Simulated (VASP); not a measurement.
## CdGeAs2: single point with LDA

CdGeAs2:

```xyz
8
Lattice="-2.9889 2.9889 5.6643 2.9889 -2.9889 5.6643 2.9889 2.9889 -5.6643" Properties=species:S:1:pos:R:3 pbc="T T T"
Cd    0.0000    0.0000    5.6643
Cd    2.9889    0.0000    2.8321
As    1.4944    1.3224   -1.4161
As    1.6665   -1.4944    7.0804
As    1.4944    1.6665    4.2482
As    1.3224    4.4833    1.4161
Ge    0.0000    2.9889    2.8321
Ge    0.0000    0.0000    0.0000
```

```
Program             : VASP 6.6.1
Task                : single point
Functional          : LDA
Potentials or basis : VASP PAW LDA potentials, release 64 (Cd, As, Ge_d)
Cutoff              : 520 eV
k mesh              : 6 × 6 × 6
Occupations         : fermi-dirac, width 0.05 eV
Spin                : no spin polarisation
```

```
Pressure               : -2.3 GPa
Largest force          : 0.211 eV/Å
Band gap on the k mesh : 0.19 eV (least direct gap 0.22 eV)
```

Forces in eV/Å, atoms in the order of the input:
```
Cd   0.000  0.000  0.000
Cd   0.000  0.000  0.000
As   0.000  0.211  0.000
As  -0.211  0.000  0.000
As   0.000 -0.211  0.000
As   0.211  0.000  0.000
Ge   0.000  0.000  0.000
Ge   0.000  0.000  0.000
```

Stress tensor (GPa, compression positive):
```
-2.35  0.00  0.00
 0.00 -2.35  0.00
 0.00  0.00 -2.09
```

Levels at points of the mesh, in eV from the valence-band top:
| k point | band 32 | band 33 | band 34 | band 35 | band 36 | band 37 | band 38 | band 39 | band 40 | band 41 |
| --- | --- | --- | --- | --- | --- | --- | --- | --- | --- | --- |
| (0.00, 0.00, 0.00) | -2.02 | -2.02 | -0.27 | -0.02 | -0.02 | 0.19 | 1.35 | 1.76 | 2.95 | 2.95 |
| (0.50, 0.00, 0.00) | -2.51 | -2.01 | -1.43 | -1.14 | -0.56 | 1.82 | 2.07 | 2.71 | 3.43 | 3.85 |
| (0.50, 0.50, 0.00) | -1.68 | -0.97 | -0.97 | -0.47 | -0.47 | 0.68 | 0.68 | 2.47 | 2.47 | 3.87 |
| (0.50, 0.50, 0.50) | -2.18 | -1.74 | -1.74 | -0.88 | -0.88 | 1.44 | 1.44 | 1.66 | 1.66 | 2.70 |

Run time: 14 min on 1 thread of AMD EPYC 7571, on a shared host, peak memory 0.43 GiB.

Caveat: semilocal functionals underestimate gaps, and a narrow one can read as zero. A k mesh can miss the band edges.
